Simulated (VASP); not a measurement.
The system is Dy5C.

```
CELL_PARAMETERS angstrom
2.74507 1.58487 6.03771
-2.74507 1.58487 6.03771
0.00000 -3.16973 6.03771
ATOMIC_POSITIONS crystal
Dy 0.00000 0.00000 0.50000
Dy 0.50000 0.00000 0.00000
Dy 0.00000 0.50000 0.00000
Dy 0.35221 0.35221 0.35221
Dy 0.64779 0.64779 0.64779
C 0.00000 0.00000 0.00000
```

The cell was generated, and may not be a known phase.

- Program: VASP 6.6.1
- Task: relaxation of cell and atoms
- Functional: PBE
- Potentials or basis: VASP PAW PBE potentials, release 64 (Dy_3, C), 4f in core
- Cutoff: 600 eV
- k mesh: 4 × 4 × 4
- Occupations: gaussian, width 0.2 eV
- Spin: no spin polarisation

At the start: pressure 1.5 GPa; volume 26.27 Å³/atom.

Question: How do energy, volume and symmetry change on relaxing?

Answer: Over 12 steps the energy falls by 905.8 meV/atom and the volume is 25.51 Å³/atom (-2.9 %); space group R-3m (No. 166, to 0.1 Å) before and after.

Step by step:
| step | energy change (eV) | largest force (eV/Å) | pressure (GPa) | volume (Å³) |
| --- | --- | --- | --- | --- |
| 1 | 0.0000 | 0.2373 | 1.50 | 157.60 |
| 2 | -1.9912 | 0.6507 | -1.24 | 161.67 |
| 3 | -4.2254 | 3.2771 | 0.39 | 155.35 |
| 4 | -4.3616 | 2.6883 | -0.88 | 159.44 |
| 5 | -4.3845 | 2.8843 | -0.62 | 158.54 |
| 6 | -5.1708 | 1.4194 | -1.24 | 157.60 |
| 7 | -5.2228 | 0.3585 | -1.08 | 157.02 |
| 8 | -5.2317 | 0.7183 | -1.17 | 157.20 |
| 9 | -5.4237 | 0.0253 | 0.91 | 150.50 |
| 10 | -5.4237 | 0.0104 | 0.96 | 150.36 |
| 11 | -5.4305 | 0.0465 | -0.54 | 154.72 |
| 12 | -5.4345 | 0.0247 | 0.01 | 153.04 |

Final structure:
```cif
data_structure
_symmetry_space_group_name_H-M 'P 1'
_symmetry_Int_Tables_number 1
_cell_length_a 5.5490
_cell_length_b 5.5490
_cell_length_c 5.5490
_cell_angle_alpha 73.424
_cell_angle_beta 73.424
_cell_angle_gamma 73.424
_cell_volume 153.04
loop_
_atom_site_label
_atom_site_type_symbol
_atom_site_fract_x
_atom_site_fract_y
_atom_site_fract_z
_atom_site_occupancy
Dy1 Dy 0.00000 0.00000 0.50000 1
Dy2 Dy 0.50000 0.00000 0.00000 1
Dy3 Dy 0.00000 0.50000 0.00000 1
Dy4 Dy 0.38071 0.38071 0.38071 1
Dy5 Dy 0.61929 0.61929 0.61929 1
C1 C 0.00000 0.00000 0.00000 1
```

Caveat: a cell axis changed by over 15 % at a fixed basis, so the end point is rough.

Cost: the PBE cell relaxation behind this (6 atoms in its input) took 22 min of wall time on one MPI rank of Intel Xeon Platinum 8259CL (Skylake/Cascade Lake). Launch command: `mpirun -np 1 vasp_std > vasp.out`. The host was shared with other jobs, which can slow a run.
